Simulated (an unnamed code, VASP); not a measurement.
## Hf3N4 in VASP and in the unnamed code

```
Hf N
1.0
    -3.38455    0.00000    0.00000
    -1.69227   -2.93110    0.00000
    -3.38438   -1.95397   16.63105
Hf N
6 8
Cartesian
  -2.5955 -1.4985 6.1064
  -5.9801 -3.4526 14.4219
  -0.9033 -0.5215 3.3317
  -4.2878 -2.4756 11.6472
  -0.9033 -0.5215 8.8768
  -2.5955 -1.4985 0.5613
  -2.5955 -1.4985 16.0699
  -4.2878 -2.4756 7.7544
  -0.9033 -0.5215 5.5743
  -4.2878 -2.4756 13.8898
  -2.5955 -1.4985 3.8638
  -5.9801 -3.4526 12.1793
  -2.5955 -1.4985 9.9993
  -4.2878 -2.4756 1.6837
```

Alike in both runs: task single point; functional PBEsol; k mesh 9 × 9 × 2; occupations gaussian, width 0.05 eV; no spin polarisation.

|  | VASP | unnamed code |
| --- | --- | --- |
| version | VASP 6.6.1 | unnamed code |
| potentials or method | VASP PAW PBE potentials, release 64 (Hf_pv, N) | scalar-relativistic, plane waves, PAW |
| plane-wave cutoff (eV) | 600 | 420 |
| valence electrons in the cell | 100 | 196 |

```csv
,VASP,unnamed code,unnamed code less VASP
gap on the k mesh at the Fermi level (eV),none,none,-
pressure (GPa),0.8,2.6,+1.86
"traceless stress, the component that is largest in VASP (GPa)",10.30,10.19,-0.114
rms of the force components (eV/Å),0.865,0.858,-0.0074
```

VASP's potentials were made for PBE, not for PBEsol. Atom by atom the forces differ by 0.026 eV/Å (rms over components). A gap of «none» marks a metal or a gap that the smearing closes. The functional is the same, so the differences come from potentials, cutoffs and numerics. VASP's potentials hold 100 valence electrons a cell and the unnamed code's 196, so a difference there can come from the potentials and not from the codes.

Spin-orbit coupling is off throughout.

Time and hardware:

- unnamed code: 117 s of wall time on 2 threads of an Intel Xeon at 2.5 GHz (Skylake/Cascade Lake), started by `dft run input.yaml --threads 2 --pin off --max-ram 5120MiB --backend cpu --events-out ev --progress --plain --runs-dir out`.

Each run was timed once on a shared host, so it is rough. A run may also have computed things that aren't shown. The unnamed code was a development build. These times show the scale of the cost.
